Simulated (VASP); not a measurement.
Runs of VASP 6.6.1 on SnTe. Symmetry: F-43m, No. 216, cubic system. Conventional cell: a = 7.168 Å, b = 7.168 Å, c = 7.168 Å, α = 90.00°, β = 90.00°, γ = 90.00°. Sn (site symmetry -43m) has 4 Te at 3.10 Å within 4.1 Å. Te (site symmetry -43m) has 4 Sn at 3.10 Å within 4.1 Å. 

| level | k mesh | cutoff (eV) | smearing | grid for exact exchange (PRECFOCK) | share of exact exchange | screening parameter | gap on the mesh (eV) | pressure (GPa) |
| --- | --- | --- | --- | --- | --- | --- | --- | --- |
| r2SCAN | 2 × 2 × 2 | 550 | fermi-dirac 0.02 eV | - | - | - | 0.88 | -1.3 |
| r2SCAN | 3 × 3 × 3 | 550 | fermi-dirac 0.02 eV | - | - | - | 0.87 | (c) |
| PBE-based screened hybrid with 50 % exact exchange | 4 × 4 × 4 | 400 | fermi-dirac 0.02 eV | Normal | 0.5 | 0.1 1/Å | 1.15 | -0.8 |
| r2SCAN | 4 × 4 × 4 | 550 | methfessel-paxton 0.2 eV | - | - | - | 0.10 | -0.3 |
| PBE-based screened hybrid with 15 % exact exchange | 4 × 4 × 4 | 400 | fermi-dirac 0.02 eV | Normal | 0.15 | 0.2078 1/Å | (b) | 0.1 |
| r2SCAN | 4 × 4 × 4 | 550 | gaussian 0.2 eV | - | - | - | 0.10 | -0.4 |
| r2SCAN+D4 | 4 × 4 × 4 | 550 | fermi-dirac 0.02 eV | - | - | - | 0.09 | -0.5 |
| r2SCAN | 4 × 4 × 4 | 550 | fermi-dirac 0.5 eV | - | - | - | (a) | -0.6 |

Alike in all rows: task single point; potentials or basis VASP PAW PBE potentials, release 64 (Sn_d, Te); no spin polarisation; cell as given.

Question: Fill in the values left out.

Answer: (a) 0.15; (b) 0.17; (c) -1.0.

Caveats: some runs use coarse meshes; the structure was generated, so it needn't be the stable form of SnTe; the PAW data sets were made with another functional, which shifts forces and pressure a little; spin-orbit coupling is left out, which moves the levels of the heavy elements; semilocal functionals underestimate gaps, and a narrow one can read as zero (at least some runs); an odd mesh through Γ misses points on the zone boundary, where band edges can lie (at least some runs); so wide a smearing shifts energies and pressures (at least some runs).

A k mesh can miss the band edges, and the runs leave out spin-orbit coupling on Sn, Te.

Cost: 8 timed runs behind this (inputs of 2 atoms) took 32 s to 20 min of wall time each (median 54 s), on one MPI rank of AMD EPYC 7R13 (Zen 3). Of these: r2SCAN single point (5 runs), 32 to 61 s each; r2SCAN+D4 single point, 54 s. Launch command: `mpirun -np 1 vasp_std > vasp.out`. The times give a sense of scale, and aren't a controlled comparison. The hosts were shared with other jobs.
